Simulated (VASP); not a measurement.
# ZnO (R-3m) in VASP: relaxation of cell and atoms with PBEsol

Aim: the relaxation of cell and atoms of ZnO with PBEsol.

Everything below comes from runs of VASP 6.6.1. Logs are shortened: lines on timing, memory, paths and dates and some standing lists are left out, and cuts for length are marked.

## 1. The cell of the first run

Symmetry: R-3m, No. 166, trigonal system. Conventional cell: a = 3.016 Å, b = 3.016 Å, c = 6.556 Å, α = 90.00°, β = 90.00°, γ = 120.00°. Within 2.8 Å of Zn (site symmetry -3m) lie 6 O at 2.06 Å and 6 Zn at 2.79 Å. O (site symmetry -3m) has 6 Zn at 2.06 Å and 6 O at 2.79 Å within 2.8 Å.

## 2. Relaxation of cell and atoms, PBEsol

The input, INCAR:

```
SYSTEM = ZnO
PREC     = Accurate       ! precision mode
ENCUT    = 600            ! plane-wave cutoff, eV
EDIFF    = 1E-6           ! SCF threshold, eV
ISMEAR   = 0              ! smearing method
SIGMA    = 0.1            ! smearing width, eV
LREAL    = .False.        ! projectors in reciprocal space
LASPH    = .True.         ! aspherical terms in the spheres
NELM     = 80             ! most SCF steps
ALGO     = Normal         ! electronic algorithm
ISIF     = 3              ! what is computed and relaxed
LWAVE    = .False.        ! write WAVECAR
LCHARG   = .False.        ! write CHGCAR
GGA      = PS             ! functional
IBRION   = 2              ! ionic algorithm
NSW      = 80             ! ionic steps
EDIFFG   = -0.05          ! ionic threshold
```

The input, KPOINTS:

```
regular mesh
0
Gamma
  12 12 12
  0 0 0
```

The input, POSCAR:

```
ZnO
1.0
    1.5078184179      0.8705393695      2.1854028184
   -1.5078184179      0.8705393695      2.1854028184
    0.0000000000     -1.7410787390      2.1854028184
Zn O
1 1
Direct
    0.0000000000      0.0000000000      0.0000000000
    0.5000000000      0.5000000000      0.5000000000
```

Potentials or basis: VASP PAW PBE potentials, release 64 (Zn, O).

Command:

```bash
cat potpaw_PBE.64/Zn/POTCAR potpaw_PBE.64/O/POTCAR > POTCAR
mpirun -np 1 vasp_std > vasp.out
```

OUTCAR:

```text
SYSTEM = ZnO
   PREC = Accurate
   ENCUT = 600
   EDIFF = 1E-6
   ISMEAR = 0
   LREAL = .False.
   LASPH = .True.
   NELM = 80
   ISIF = 3
   GGA = PS
   IBRION = 2
   NSW = 80
   EDIFFG = -0.05

 ion  position               nearest neighbor table
   1  0.000  0.000  0.000-   2 2.06   2 2.06   2 2.06   2 2.06   2 2.06   2 2.06
   2  0.500  0.500  0.500-   1 2.06   1 2.06   1 2.06   1 2.06   1 2.06   1 2.06

  LATTYP: Found a trigonal (rhomboedric) cell.
 ALAT       =     2.7941618876
 COS(alpha) =     0.4175951884

  Lattice vectors:

 A1 = (   1.5078184179,   0.8705393695,   2.1854028184)
 A2 = (  -1.5078184179,   0.8705393695,   2.1854028184)
 A3 = (   0.0000000000,  -1.7410787390,   2.1854028184)

Analysis of symmetry for initial positions (statically):
=====================================================================
 Subroutine PRICEL returns:
 Original cell was already a primitive cell.

 Routine SETGRP: Setting up the symmetry group for a
 trigonal (rhombohedral) supercell.

 Subroutine GETGRP returns: Found 12 space group operations
 (whereof 12 operations were pure point group operations)
 out of a pool of 12 trial point group operations.

The static configuration has the point symmetry D_3d.

Analysis of symmetry for dynamics (positions and initial velocities):
=====================================================================
 Subroutine PRICEL returns:
 Original cell was already a primitive cell.

 Routine SETGRP: Setting up the symmetry group for a
 trigonal (rhombohedral) supercell.

 Subroutine GETGRP returns: Found 12 space group operations
 (whereof 12 operations were pure point group operations)
 out of a pool of 12 trial point group operations.

The dynamic configuration has the point symmetry D_3d.

 Subroutine INISYM returns: Found 12 space group operations
 (whereof 12 operations are pure point group operations),
 and found     1 'primitive' translations

----------------------------------------------------------------------------------------

                                     Primitive cell

  volume of cell :      17.2116

  direct lattice vectors                    reciprocal lattice vectors
     1.507818418  0.870539369  2.185402818     0.331604916  0.191452188  0.152527182
    -1.507818418  0.870539369  2.185402818    -0.331604916  0.191452188  0.152527182
     0.000000000 -1.741078739  2.185402818     0.000000000 -0.382904375  0.152527182

  length of vectors
     2.794161888  2.794161888  2.794161888     0.412165382  0.412165382  0.412165382

  position of ions in fractional coordinates (direct lattice)
     0.000000000  0.000000000  0.000000000
     0.500000000  0.500000000  0.500000000

  ion indices of the primitive-cell ions
   primitive index   ion index
                 1           1
                 2           2

----------------------------------------------------------------------------------------

 KPOINTS: regular mesh

Automatic generation of k-mesh.
 Grid dimensions read from file:
 generate k-points for:   12   12   12

 Generating k-lattice:

  Cartesian coordinates                     Fractional coordinates (reciprocal lattice)
     0.027633743  0.015954349  0.012710598     0.083333333  0.000000000  0.000000000
    -0.027633743  0.015954349  0.012710598     0.000000000  0.083333333  0.000000000
     0.000000000 -0.031908698  0.012710598     0.000000000  0.000000000  0.083333333

  Length of vectors
     0.034347115  0.034347115  0.034347115

  Shift w.r.t. Gamma in fractional coordinates (k-lattice)
     0.000000000  0.000000000  0.000000000

 Subroutine IBZKPT returns following result:
 ===========================================

 Found    189 irreducible k-points:

 Following reciprocal coordinates:
            Coordinates               Weight
  0.000000  0.000000  0.000000      1.000000
  0.083333  0.000000  0.000000      6.000000
  0.166667  0.000000 -0.000000      6.000000
  0.250000  0.000000 -0.000000      6.000000
  0.333333 -0.000000 -0.000000      6.000000
  0.416667  0.000000  0.000000      6.000000
[... 16 lines left out ...]
  0.500000  0.166667 -0.000000     12.000000
 -0.416667  0.166667 -0.000000     12.000000
 [... further k-points ...]
   k-points           NKPTS =    189   k-points in BZ     NKDIM =    189   number of bands    NBANDS=     13
   number of dos      NEDOS =    301   number of ions     NIONS =      2
   total plane-waves  NPLWV =  13824
   dimension x,y,z NGX =    24 NGY =   24 NGZ =   24
   dimension x,y,z NGXF=    48 NGYF=   48 NGZF=   48
   ions per type =               1   1
   NGX,Y,Z   is equivalent  to a cutoff of  14.28, 14.28, 14.28 a.u.
   NGXF,Y,Z  is equivalent  to a cutoff of  28.56, 28.56, 28.56 a.u.
 SYSTEM =  ZnO
   PREC   = accura    normal or accurate (medium, high low for compatibility)
   ISTART =      0    job   : 0-new  1-cont  2-samecut
   ICHARG =      2    charge: 1-file 2-atom 10-const
   ISPIN  =      1    spin polarized calculation?
   LNONCOLLINEAR =      F non collinear calculations
   LSORBIT =      F    spin-orbit coupling
   LASPH  =      T    aspherical Exc in radial PAW
   ENCUT  =  600.0 eV  44.10 Ry    6.64 a.u.   5.58  5.58  5.58*2*pi/ulx,y,z
   NELM   =     80;   NELMIN=  2; NELMDL= -5     # of ELM steps
   EDIFF  = 0.1E-05   stopping-criterion for ELM
   LREAL  =      F    real-space projection
   EDIFFG = -.5E-01   stopping-criterion for IOM
   NSW    =     80    number of steps for IOM
   IBRION =      2    ionic relax: 0-MD 1-quasi-New 2-CG
   NFREE  =      1    steps in history (QN), initial steepest desc. (CG)
   ISIF   =      3    stress and relaxation
   ISYM   =      2    0-nonsym 1-usesym 2-fastsym
   POTIM  = 0.5000    time-step for ionic-motion
   TEBEG  =    0.0;   TEEND  =   0.0 temperature during run
   PSTRESS=    0.0 pullay stress
   NELECT =      18.0000    total number of electrons
   NUPDOWN=      -1.0000    fix difference up-down
   EMIN   =  10.00;   EMAX   =-10.00  energy-range for DOS
   EFERMI =   0.00;   METHOD = LEGACY
   ISMEAR =     0;   SIGMA  =   0.10  broadening in eV -4-tet -1-fermi 0-gaus
   EFERMI_NEDOS =   21; number of points for ismear=-14 and -15
   IALGO  =     38    algorithm
   IMIX   =      4    mixing-type and parameters
     AMIX     =   0.40;   BMIX     =  1.00
     AMIX_MAG =   1.60;   BMIX_MAG =  1.00
  volume/ion in A,a.u.               =       8.61        58.07
  Fermi-wavevector in a.u.,A,eV,Ry     =   1.661724  3.140203 37.570136  2.761327
  Thomas-Fermi vector in A             =   2.748738
   LORBIT       =      0    0 simple, 1 ext, 2 COOP (PROOUT), +10 PAW based schemes
   GGA     = PS    functional components
   LHFCALC =     F    Hartree Fock is set to
   AEXX    =    0.0000 exact exchange contribution
   IVDW    =     0    specifies the selected vdW correction
   LEPSILON=     F    determine dielectric tensor
   LRPA    =     F    only Hartree local field effects (RPA)
 conjugate gradient relaxation of ions
 non-spin polarized calculation
 Gauss-broadening in eV      SIGMA  =   0.10
  energy-cutoff  :      600.00
  volume of cell :       17.21
 maximum number of plane-waves:       586
 NGX is ok and might be reduce to    24

--------------------------------------- Ionic step        1  -------------------------------------------

 number of electron      17.9999996 magnetization

 Free energy of the ion-electron system (eV)
  ---------------------------------------------------
  ext. energy  EPLUGINS =         0.00000000
  ---------------------------------------------------
  free energy    TOTEN  =        -9.20815655 eV

  energy without entropy =       -9.20815655  energy(sigma->0) =       -9.20815655

 E-fermi :   4.5840     XC(G=0): -13.3125

 val. band max:        4.0855832611   @ k =   0.5000   0.0000  -0.0000
 cond. band min:       5.3903786792   @ k =   0.0000   0.0000   0.0000
 fundamental gap:      1.3047954181
 Fermi energy:         4.5839559403

 k-point     1 :       0.0000    0.0000    0.0000
  band No.  band energies     occupation
      1     -15.8086      2.00000
      2      -1.3456      2.00000
      3      -1.3456      2.00000
      4      -1.0589      2.00000
      5      -0.8574      2.00000
      6      -0.8574      2.00000
      7       1.8811      2.00000
      8       1.8811      2.00000
      9       2.7776      2.00000
     10       5.3904      0.00000
     11      21.4892      0.00000
     12      21.4892      0.00000
     13      21.9969      0.00000
[... 353 lines left out ...]
 k-point    24 :      -0.4167    0.1667   -0.0000
  band No.  band energies     occupation
      1     -14.0086      2.00000
      2      -4.2509      2.00000
      3      -2.5614      2.00000
      4      -2.0134      2.00000
      5      -0.7388      2.00000
      6      -0.6944      2.00000
      7       0.1512      2.00000
      8       2.5074      2.00000
      9       3.7668      2.00000
     10      11.2965      0.00000
     11      13.1006      0.00000
     12      16.2762      0.00000
     13      19.2893      0.00000

 [... further k-points ...]

------------------------ aborting loop because EDIFF is reached ----------------------------------------

  FORCE on cell =-STRESS in cart. coord.  units (eV):
  Direction    XX          YY          ZZ          XY          YZ          ZX
  --------------------------------------------------------------------------------------
  -------------------------------------------------------------------------------------
  Total        2.6291777      2.6291777      4.4251099      0.0000000      0.0000000      0.0000000
  in kB      244.7430228    244.7430228    411.9214772      0.0000000      0.0000000      0.0000000
  external PRESSURE =     300.4691742 kB  Pullay stress =       0.0000000 kB
[... 165 lines left out ...]
  energy  without entropy=       -9.4827148979  energy(sigma->0) =       -9.48271490

--------------------------------------- Ionic step        6  -------------------------------------------

 number of electron      18.0000007 magnetization

 Free energy of the ion-electron system (eV)
  ---------------------------------------------------
  ext. energy  EPLUGINS =         0.00000000
  ---------------------------------------------------
  free energy    TOTEN  =        -9.48303786 eV

  energy without entropy =       -9.48303786  energy(sigma->0) =       -9.48303786

 E-fermi :   3.0307     XC(G=0): -12.5498

 val. band max:        2.6025269681   @ k =   0.5000   0.0000  -0.0000
 cond. band min:       3.4009201867   @ k =   0.0000   0.0000   0.0000
 fundamental gap:      0.7983932186
 Fermi energy:         3.0307315326

 k-point     1 :       0.0000    0.0000    0.0000
  band No.  band energies     occupation
      1     -15.9708      2.00000
      2      -2.2584      2.00000
      3      -2.2584      2.00000
      4      -2.2576      2.00000
      5      -2.0391      2.00000
      6      -2.0391      2.00000
      7       1.2059      2.00000
      8       1.2059      2.00000
      9       1.2146      2.00000
     10       3.4009      0.00000
     11      20.4064      0.00000
     12      20.4064      0.00000
     13      20.6719      0.00000
[... 353 lines left out ...]
 k-point    24 :      -0.4167    0.1667   -0.0000
  band No.  band energies     occupation
      1     -14.5086      2.00000
      2      -4.4341      2.00000
      3      -3.1400      2.00000
      4      -3.1123      2.00000
      5      -1.8403      2.00000
      6      -1.8353      2.00000
      7      -1.0202      2.00000
      8       1.2440      2.00000
      9       2.3003      2.00000
     10       9.3207      0.00000
     11      10.9013      0.00000
     12      13.9260      0.00000
     13      15.8163      0.00000

 [... further k-points ...]

------------------------ aborting loop because EDIFF is reached ----------------------------------------

  FORCE on cell =-STRESS in cart. coord.  units (eV):
  Direction    XX          YY          ZZ          XY          YZ          ZX
  --------------------------------------------------------------------------------------
  -------------------------------------------------------------------------------------
  Total       -0.0860885     -0.0860885     -0.0720937     -0.0000000      0.0000000      0.0000000
  in kB       -7.0452416     -7.0452416     -5.8999486     -0.0000000      0.0000000      0.0000000
  external PRESSURE =      -6.6634772 kB  Pullay stress =       0.0000000 kB
[... 17 lines left out ...]
  FREE ENERGIE OF THE ION-ELECTRON SYSTEM (eV)
  ---------------------------------------------------
  free  energy   TOTEN  =        -9.4830378642 eV

  energy  without entropy=       -9.4830378641  energy(sigma->0) =       -9.48303786

 reached required accuracy - stopping structural energy minimisation
```

Wall time 57 s (1 thread of Intel Xeon 6975P-C (Granite Rapids), shared host); peak memory 0.19 GiB.

What came out:

* Free energy: -9.4830 eV
* Relaxed volume: 9.79 Å³/atom
* Relaxed cell: a = 3.024 Å, b = 3.024 Å, c = 3.024 Å, α = 60.04°, β = 60.04°, γ = 60.04°
* Space group after relaxing (to 0.1 Å): Fm-3m (No. 225)
* Energy gained by relaxing: 137.4 meV/atom
* Ionic steps: 6
* Pressure after relaxing: -0.7 GPa
* Band gap on the k mesh: 0.80 eV (least direct gap 2.19 eV)

The path:
| step | energy change (eV) | largest force (eV/Å) | pressure (GPa) | volume (Å³) |
| --- | --- | --- | --- | --- |
| 1 | 0.0000 | 0.0000 | 30.05 | 17.21 |
| 2 | -0.1301 | 0.0000 | -14.90 | 21.54 |
| 3 | -0.2171 | 0.0000 | -1.71 | 19.66 |
| 4 | -0.2552 | 0.0000 | -1.39 | 19.64 |
| 5 | -0.2746 | 0.0000 | -0.61 | 19.57 |
| 6 | -0.2749 | 0.0000 | -0.67 | 19.58 |

Final structure:
```yaml
crystal:
  lattice:
    - [1.51312, 0.87360, 2.46845]
    - [-1.51312, 0.87360, 2.46845]
    - [0.00000, -1.74719, 2.46845]
  atoms:
    - { symbol: Zn, position: [0.00000, 0.00000, 0.00000] }
    - { symbol: O, position: [0.50000, 0.50000, 0.50000] }
```

Caveat: semilocal functionals underestimate gaps, and a narrow one can read as zero; the PAW data sets were made with another functional, which shifts forces and pressure a little.
